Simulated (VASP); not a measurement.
# InH2N in VASP: notebook

The runs below take InH2N through single point, with PBE+D3(BJ).

All numbers are computed with VASP 6.6.1; they aren't measurements. Logs are shortened: lines on timing, memory, paths and dates and some standing lists are left out, and cuts for length are marked.

### 1 The cell of the first run

The cell holds a slab with vacuum, 4 atoms: a = 3.402 Å, b = 3.402 Å, c = 32.000 Å, α = 90.00°, β = 90.00°, γ = 120.00°.

### 2 Single point, PBE+D3(BJ) (biaxial strain -0.040, then relaxed in part)

File INCAR:

```
PREC = Accurate
ENCUT = 520
EDIFF = 1E-6
ISMEAR = 0
SIGMA = 0.02
LREAL = F
LASPH = T
NELM = 120
ALGO = Normal
ISIF = 2
LWAVE = F
LCHARG = F
LDIPOL = T
IDIPOL = 3
DIPOL = 0.5 0.5 0.506
GGA = PE
IVDW = 12
NBANDS = 18
GGA_COMPAT = F
NELMDL = -8
```

File KPOINTS:

```
Automatic mesh
0
Gamma
  9 9 1
```

File POSCAR:

```
InH2N
1.0
    3.4024569019      0.0000000000      0.0000000000
   -1.7012284509      2.9466141123      0.0000000000
    0.0000000000      0.0000000000     32.0000000000
In N H
1 1 2
Direct
    0.3333333333      0.6666666667      0.5136048630
    0.6666666667      0.3333333333      0.4865970307
    0.3333333333      0.6666666667      0.5673344922
    0.6666666667      0.3333333333      0.4546511141
```

Potentials or basis: VASP PAW PBE potentials, release 64 (In_d, N, H).

Started as:

```sh
$ cat potpaw_PBE.64/In_d/POTCAR potpaw_PBE.64/N/POTCAR potpaw_PBE.64/H/POTCAR > POTCAR
$ mpirun -np 1 vasp_std > vasp.out
```

OUTCAR:

```text
PREC = Accurate
   ENCUT = 520
   EDIFF = 1E-6
   ISMEAR = 0
   LREAL = F
   LASPH = T
   NELM = 120
   ISIF = 2
   GGA = PE
   IVDW = 12
   NELMDL = -8
 IVDW          = 12

 ion  position               nearest neighbor table
   1  0.333  0.667  0.514-   3 1.72   2 2.15   2 2.15   2 2.15
   2  0.667  0.333  0.487-   4 1.02   1 2.15   1 2.15   1 2.15
   3  0.333  0.667  0.567-   1 1.72
   4  0.667  0.333  0.455-   2 1.02

  LATTYP: Found a hexagonal cell.
 ALAT       =     3.4024569019
 C/A-ratio  =     9.4049685044

  Lattice vectors:

 A1 = (   3.4024569019,   0.0000000000,   0.0000000000)
 A2 = (  -1.7012284509,   2.9466141123,   0.0000000000)
 A3 = (   0.0000000000,   0.0000000000,  32.0000000000)

Analysis of symmetry for initial positions (statically):
=====================================================================
 Subroutine PRICEL returns:
 Original cell was already a primitive cell.

 Routine SETGRP: Setting up the symmetry group for a
 hexagonal supercell.

 Subroutine GETGRP returns: Found  6 space group operations
 (whereof  6 operations were pure point group operations)
 out of a pool of 24 trial point group operations.

The static configuration has the point symmetry C_3v.

Analysis of symmetry for dynamics (positions and initial velocities):
=====================================================================
 Subroutine PRICEL returns:
 Original cell was already a primitive cell.

 Routine SETGRP: Setting up the symmetry group for a
 hexagonal supercell.

 Subroutine GETGRP returns: Found  6 space group operations
 (whereof  6 operations were pure point group operations)
 out of a pool of 24 trial point group operations.

The dynamic configuration has the point symmetry C_3v.

 Subroutine INISYM returns: Found  6 space group operations
 (whereof  6 operations are pure point group operations),
 and found     1 'primitive' translations

----------------------------------------------------------------------------------------

                                     Primitive cell

  volume of cell :     320.8233

  direct lattice vectors                    reciprocal lattice vectors
     3.402456902  0.000000000  0.000000000     0.293905266  0.169686284  0.000000000
    -1.701228451  2.946614112  0.000000000     0.000000000  0.339372569  0.000000000
     0.000000000  0.000000000 32.000000000     0.000000000  0.000000000  0.031250000

  length of vectors
     3.402456902  3.402456902 32.000000000     0.339372569  0.339372569  0.031250000

  position of ions in fractional coordinates (direct lattice)
     0.333333333  0.666666667  0.513604863
     0.666666667  0.333333333  0.486597031
     0.333333333  0.666666667  0.567334492
     0.666666667  0.333333333  0.454651114

  ion indices of the primitive-cell ions
   primitive index   ion index
                 1           1
                 2           2
                 3           3
                 4           4

----------------------------------------------------------------------------------------

 KPOINTS: Automatic mesh

Automatic generation of k-mesh.
 Grid dimensions read from file:
 generate k-points for:    9    9    1

 Generating k-lattice:

  Cartesian coordinates                     Fractional coordinates (reciprocal lattice)
     0.032656141  0.018854032  0.000000000     0.111111111 -0.000000000  0.000000000
     0.000000000  0.037708063  0.000000000     0.000000000  0.111111111  0.000000000
     0.000000000  0.000000000  0.031250000     0.000000000  0.000000000  1.000000000

  Length of vectors
     0.037708063  0.037708063  0.031250000

  Shift w.r.t. Gamma in fractional coordinates (k-lattice)
     0.000000000  0.000000000  0.000000000

 Subroutine IBZKPT returns following result:
 ===========================================

 Found     12 irreducible k-points:

 Following reciprocal coordinates:
            Coordinates               Weight
  0.000000  0.000000  0.000000      1.000000
  0.111111 -0.000000  0.000000      6.000000
  0.222222  0.000000  0.000000      6.000000
  0.333333  0.000000  0.000000      6.000000
  0.444444  0.000000  0.000000      6.000000
  0.111111  0.111111  0.000000      6.000000
  0.222222  0.111111  0.000000     12.000000
  0.333333  0.111111  0.000000     12.000000
  0.444444  0.111111  0.000000      6.000000
  0.222222  0.222222  0.000000      6.000000
  0.333333  0.222222  0.000000     12.000000
  0.333333  0.333333  0.000000      2.000000
   k-points           NKPTS =     12   k-points in BZ     NKDIM =     12   number of bands    NBANDS=     18
   number of dos      NEDOS =    301   number of ions     NIONS =      4
   total plane-waves  NPLWV = 188160
   dimension x,y,z NGX =    28 NGY =   28 NGZ =  240
   dimension x,y,z NGXF=    56 NGYF=   56 NGZF=  480
   ions per type =               1   1   2
   NGX,Y,Z   is equivalent  to a cutoff of  13.68, 13.68, 12.47 a.u.
   NGXF,Y,Z  is equivalent  to a cutoff of  27.36, 27.36, 24.94 a.u.
 SYSTEM =  unknown system
   PREC   = accura    normal or accurate (medium, high low for compatibility)
   ISTART =      0    job   : 0-new  1-cont  2-samecut
   ICHARG =      2    charge: 1-file 2-atom 10-const
   ISPIN  =      1    spin polarized calculation?
   LNONCOLLINEAR =      F non collinear calculations
   LSORBIT =      F    spin-orbit coupling
   LASPH  =      T    aspherical Exc in radial PAW
   ENCUT  =  520.0 eV  38.22 Ry    6.18 a.u.   6.33  6.33 59.50*2*pi/ulx,y,z
   NELM   =    120;   NELMIN=  2; NELMDL= -8     # of ELM steps
   EDIFF  = 0.1E-05   stopping-criterion for ELM
   LREAL  =      F    real-space projection
   EDIFFG = 0.1E-04   stopping-criterion for IOM
   NSW    =      0    number of steps for IOM
   IBRION =     -1    ionic relax: 0-MD 1-quasi-New 2-CG
   NFREE  =      0    steps in history (QN), initial steepest desc. (CG)
   ISIF   =      2    stress and relaxation
   ISYM   =      2    0-nonsym 1-usesym 2-fastsym
   POTIM  = 0.5000    time-step for ionic-motion
   TEBEG  =    0.0;   TEEND  =   0.0 temperature during run
   PSTRESS=    0.0 pullay stress
   NELECT =      20.0000    total number of electrons
   NUPDOWN=      -1.0000    fix difference up-down
   EMIN   =  10.00;   EMAX   =-10.00  energy-range for DOS
   EFERMI =   0.00;   METHOD = LEGACY
   ISMEAR =     0;   SIGMA  =   0.02  broadening in eV -4-tet -1-fermi 0-gaus
   EFERMI_NEDOS =   21; number of points for ismear=-14 and -15
   IALGO  =     38    algorithm
   IMIX   =      4    mixing-type and parameters
     AMIX     =   0.40;   BMIX     =  1.00
     AMIX_MAG =   1.60;   BMIX_MAG =  1.00
  volume/ion in A,a.u.               =      80.21       541.26
  Fermi-wavevector in a.u.,A,eV,Ry     =   0.649127  1.226672  5.733027  0.421366
  Thomas-Fermi vector in A             =   1.717982
   LORBIT       =      0    0 simple, 1 ext, 2 COOP (PROOUT), +10 PAW based schemes
   GGA     = PE    functional components
   LHFCALC =     F    Hartree Fock is set to
   AEXX    =    0.0000 exact exchange contribution
   IVDW    =    12    specifies the selected vdW correction
   LEPSILON=     F    determine dielectric tensor
   LRPA    =     F    only Hartree local field effects (RPA)
 non-spin polarized calculation
 Gauss-broadening in eV      SIGMA  =   0.02
  energy-cutoff  :      520.00
  volume of cell :      320.82
 maximum number of plane-waves:      8675
 NGX is ok and might be reduce to    28
   NGX = 13   NGY = 13   NGZ =119

 number of electron      19.9999998 magnetization

 dipolmoment           0.000000      0.000000      0.144517 electrons x Angstroem

 Free energy of the ion-electron system (eV)
  ---------------------------------------------------
  ext. energy  EPLUGINS =         0.00000000
  ---------------------------------------------------
  free energy    TOTEN  =       -17.46671076 eV

  energy without entropy =      -17.46671076  energy(sigma->0) =      -17.46671076

 E-fermi :  -4.0322     XC(G=0):  -1.7239

 val. band max:       -4.1658583147   @ k =   0.0000   0.0000   0.0000
 cond. band min:      -1.7817920836   @ k =   0.0000   0.0000   0.0000
 fundamental gap:      2.3840662311
 Fermi energy:        -4.0321593629

 k-point     1 :       0.0000    0.0000    0.0000
  band No.  band energies     occupation
      1     -19.1496      2.00000
      2     -17.0504      2.00000
      3     -17.0504      2.00000
      4     -16.9611      2.00000
      5     -16.6746      2.00000
      6     -16.6746      2.00000
[... 10 lines left out ...]
     17       2.6404      0.00000
     18       2.8168      0.00000

 k-point     2 :       0.1111   -0.0000    0.0000
  band No.  band energies     occupation
      1     -19.1396      2.00000
      2     -17.0399      2.00000
      3     -17.0151      2.00000
      4     -16.9096      2.00000
      5     -16.6779      2.00000
      6     -16.6491      2.00000
[... 10 lines left out ...]
     17       2.8611      0.00000
     18       3.0098      0.00000

 k-point     3 :       0.2222    0.0000    0.0000
  band No.  band energies     occupation
      1     -19.1277      2.00000
      2     -16.9946      2.00000
      3     -16.9294      2.00000
      4     -16.8521      2.00000
      5     -16.6807      2.00000
      6     -16.4936      2.00000
[... 10 lines left out ...]
     17       3.2624      0.00000
     18       3.5136      0.00000

 k-point     4 :       0.3333    0.0000    0.0000
  band No.  band energies     occupation
      1     -19.1338      2.00000
      2     -16.9711      2.00000
      3     -16.8510      2.00000
      4     -16.8140      2.00000
      5     -16.6607      2.00000
      6     -16.1914      2.00000
[... 123 lines left out ...]
      4     -16.8329      2.00000
      5     -16.6769      2.00000
      6     -15.9901      2.00000
[... 10 lines left out ...]
     17       4.2731      0.00000
     18       4.5060      0.00000

 k-point    11 :       0.3333    0.2222    0.0000
  band No.  band energies     occupation
      1     -19.1376      2.00000
      2     -16.8916      2.00000
      3     -16.8683      2.00000
      4     -16.7949      2.00000
      5     -16.6911      2.00000
      6     -15.7624      2.00000
[... 10 lines left out ...]
     17       4.6910      0.00000
     18       5.1333      0.00000

 k-point    12 :       0.3333    0.3333    0.0000
  band No.  band energies     occupation
      1     -19.1364      2.00000
      2     -16.8918      2.00000
      3     -16.8270      2.00000
      4     -16.7720      2.00000
      5     -16.7574      2.00000
      6     -15.6699      2.00000
[... 10 lines left out ...]
     17       5.7201      0.00000
     18       5.7641      0.00000

------------------------ aborting loop because EDIFF is reached ----------------------------------------

 vacuum level on the upper side and lower side of the slab       (xc-potential included)         1.276        -1.289

 Edisp (eV)   -0.31638

 E8    (eV) :    -0.1290

  FORCE on cell =-STRESS in cart. coord.  units (eV):
  Direction    XX          YY          ZZ          XY          YZ          ZX
  --------------------------------------------------------------------------------------
  -------------------------------------------------------------------------------------
  Total       2.18029     2.18029    -0.03648     0.00000     0.00000     0.00000
  in kB      10.88826    10.88826    -0.18218     0.00000     0.00000     0.00000
  external pressure =        7.20 kB  Pullay stress =        0.00 kB

 VOLUME and BASIS-vectors are now :
 -----------------------------------------------------------------------------
  energy-cutoff  :      520.00
  volume of cell :      320.82
      direct lattice vectors                 reciprocal lattice vectors
     3.402456902  0.000000000  0.000000000     0.293905266  0.169686284  0.000000000
    -1.701228451  2.946614112  0.000000000     0.000000000  0.339372569  0.000000000
     0.000000000  0.000000000 32.000000000     0.000000000  0.000000000  0.031250000

 POSITION                                       TOTAL-FORCE (eV/Angst)
 -----------------------------------------------------------------------------------
     -0.00000      1.96441     16.43536         0.000000     -0.000000      0.044061
      1.70123      0.98220     15.57110         0.000000      0.000000     -0.030821
     -0.00000      1.96441     18.15470        -0.000000      0.000000     -0.013660
      1.70123      0.98220     14.54884        -0.000000      0.000000      0.000421
 -----------------------------------------------------------------------------------
    total drift:                               -0.000000     -0.000000      0.000275

  FREE ENERGIE OF THE ION-ELECTRON SYSTEM (eV)
  ---------------------------------------------------
  free  energy   TOTEN  =       -17.7830869604 eV

  energy  without entropy=      -17.7830869604  energy(sigma->0) =      -17.78308696

 vacuum level on the upper side and lower side of the slab         2.513        -0.094
```

It took 4.6 min on 1 thread of Intel Xeon (Emerald Rapids), shared host; peak memory 0.49 GiB.

Results:

- Free energy: -17.7831 eV
- Largest force: 0.044 eV/Å
- Band gap on the k mesh: 2.38 eV
- Dispersion energy per atom: -0.079 eV

Forces on the atoms (eV/Å):
```
In   0.000  0.000  0.044
N    0.000  0.000 -0.031
H    0.000  0.000 -0.014
H    0.000  0.000  0.000
```

Levels at points of the mesh, in eV from the valence-band top:
```
           k point  band 6  band 7  band 8  band 9  band 10  band 11  band 12  band 13  band 14  band 15
(0.00, 0.00, 0.00)  -12.51   -6.60   -2.27    0.00     0.00     2.38     3.91     4.28     4.96     5.76
```

Caveat: the cell differs from its parent crystal (biaxial strain -0.040, then relaxed in part); spin-orbit coupling is left out, which moves the levels of the heavy elements.

### 3 Single point, PBE+D3(BJ)

This run uses another cell than the first one.

File INCAR:

```
ALGO = Normal
DIPOL = 0.5 0.5 0.506
EDIFF = 1E-6
ENCUT = 520
GGA = PE
GGA_COMPAT = F
IDIPOL = 3
ISIF = 2
ISMEAR = 0
IVDW = 12
LASPH = T
LCHARG = F
LDIPOL = T
LREAL = F
LWAVE = F
NBANDS = 18
NELM = 120
NELMDL = -8
PREC = Accurate
SIGMA = 0.1
```

File KPOINTS:

```
k-points
0
Gamma
  6 6 1
```

File POSCAR:

```
InH2N
1.0
    3.4782900000      0.0000000000      0.0000000000
   -1.7391450000      3.0122875017      0.0000000000
    0.0000000000      0.0000000000     32.0000000000
In N H
1 1 2
Direct
    0.3333333333      0.6666666667      0.5110937500
    0.6666666667      0.3333333333      0.4889062500
    0.3333333333      0.6666666667      0.5651562500
    0.6666666667      0.3333333333      0.4570312500
```

Potentials or basis: VASP PAW PBE potentials, release 64 (In_d, N, H).

Started as:

```sh
$ cat potpaw_PBE.64/In_d/POTCAR potpaw_PBE.64/N/POTCAR potpaw_PBE.64/H/POTCAR > POTCAR
$ mpirun -np 1 vasp_std > vasp.out
```

It took 80 s on 1 thread of Intel Xeon 8481C, shared host; peak memory 0.47 GiB.

The run converged. Its results:

```
Free energy                : -17.7709 eV
Largest force              : 1.377 eV/Å
Band gap on the k mesh     : 2.36 eV
Dispersion energy per atom : -0.076 eV
```

Forces on the atoms (eV/Å):
```
In   0.000  0.000  1.377
N    0.000  0.000 -1.022
H    0.000  0.000 -0.040
H    0.000  0.000 -0.315
```

Levels at points of the mesh, in eV from the valence-band top:
```tsv
k point	band 8	band 9	band 10	band 11	band 12	band 13
(0.00, 0.00, 0.00)	-1.28	0.00	0.00	2.36	4.01	4.37
(0.50, 0.00, 0.00)	-4.50	-1.16	-0.40	4.76	6.63	7.07
```

Caveat: spin-orbit coupling is left out, which moves the levels of the heavy elements.

### 4 Single point, PBE+D3(BJ)

This run uses another cell than the first one.

File INCAR:

```
SYSTEM = InH2N
PREC = Accurate
ENCUT = 520
EDIFF = 1E-6
ISMEAR = 0
SIGMA = 0.1
LREAL = .False.
LASPH = .True.
NELM = 120
ALGO = Normal
ISIF = 2
LWAVE = .False.
LCHARG = .True.
LDIPOL = .True.
IDIPOL = 3
DIPOL = 0.5 0.5 0.506
GGA = PE
IVDW = 12
LELF = .True.
LVHAR = .True.
LVACPOTAV = .True.
NBANDS = 18
GGA_COMPAT = .False.
NELMDL = -8
```

File KPOINTS:

```
Automatic mesh
0
Gamma
  6 6 1
  0 0 0
```

POSCAR is that of step 3.

Started as:

```sh
$ cat potpaw_PBE.64/In_d/POTCAR potpaw_PBE.64/N/POTCAR potpaw_PBE.64/H/POTCAR > POTCAR
$ mpirun -np 1 vasp_std > vasp.out
```

Run time: 1.9 min. Hardware: 1 thread of Intel Xeon 8481C, shared host; peak memory 0.47 GiB.

The run converged. Its results:

```
Free energy                : -17.7709 eV
Largest force              : 1.377 eV/Å
Band gap on the k mesh     : 2.36 eV
Dispersion energy per atom : -0.076 eV
```

Forces on the atoms (eV/Å):
```
In   0.000  0.000  1.377
N    0.000  0.000 -1.022
H    0.000  0.000 -0.040
H    0.000  0.000 -0.315
```

Levels at points of the mesh, in eV from the valence-band top:
| k point | band 6 | band 7 | band 8 | band 9 | band 10 | band 11 | band 12 | band 13 | band 14 | band 15 |
| --- | --- | --- | --- | --- | --- | --- | --- | --- | --- | --- |
| (0.00, 0.00, 0.00) | -12.09 | -5.97 | -1.28 | 0.00 | 0.00 | 2.36 | 4.01 | 4.37 | 5.08 | 5.95 |
| (0.50, 0.00, 0.00) | -11.35 | -4.77 | -4.50 | -1.16 | -0.40 | 4.76 | 6.63 | 7.07 | 7.41 | 8.37 |

Caveat: spin-orbit coupling is left out, which moves the levels of the heavy elements.
